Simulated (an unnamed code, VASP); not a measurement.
One calculation of BeSe, two programs

```
Be Se
1.0
     2.58148    2.58148    0.00000
    -2.58148    2.58148    0.00000
     0.21905    0.21905    5.16297
Be Se
2 2
Cartesian
  -0.0108 -0.0108 0.0024
  0.0987 2.6802 2.5839
  1.4658 1.4658 3.8698
  -1.2252 1.3563 1.2883
```

Change from the starting cell: shear of c along a, cell held, atoms relaxed: +6.0 %.

Alike in both runs: functional r2SCAN; k mesh 6 × 6 × 6; occupations gaussian, width 0.02 eV; no spin polarisation.

The unnamed code relaxed the structure, and its values are those at the end. VASP's run is a single point on that final structure, the one shown.

|  | VASP | unnamed code |
| --- | --- | --- |
| version | VASP 6.6.1 | unnamed code |
| potentials or method | VASP PAW PBE potentials, release 64 (Be, Se), cutoff 660 eV | scalar-relativistic, plane waves, PAW |
| valence electrons in the cell | 16 | 36 |

|  | VASP | unnamed code | unnamed code less VASP |
| --- | --- | --- | --- |
| gap on the k mesh at the Fermi level (eV) | 2.83 | 2.83 | 0.000 |
| least direct gap on the mesh (eV) | 2.91 | 2.91 | +0.001 |
| pressure (GPa) | 0.4 | 0.1 | -0.29 |
| rms of the force components (eV/Å) | 0.003 | 0.000 | -0.0029 |

VASP's potentials were made for PBE, not for r2SCAN. The functional is the same, so the differences come from potentials, cutoffs and numerics. VASP's potentials hold 16 valence electrons a cell and the unnamed code's 36, so a difference there can come from the potentials and not from the codes. The unnamed code's warnings: stress scf threshold loose.

Time and hardware:

- unnamed code: 159 s of wall time on 1 thread (processor not recorded), started by `dft run input.yaml --threads 1 --pin off --max-ram 1331MiB --backend cpu --events-out ev --progress --plain --runs-dir out`.

Each run was timed once on a shared host, so it is rough. The unnamed code's time covers its whole relaxation, of 3 steps. The unnamed code was a development build.
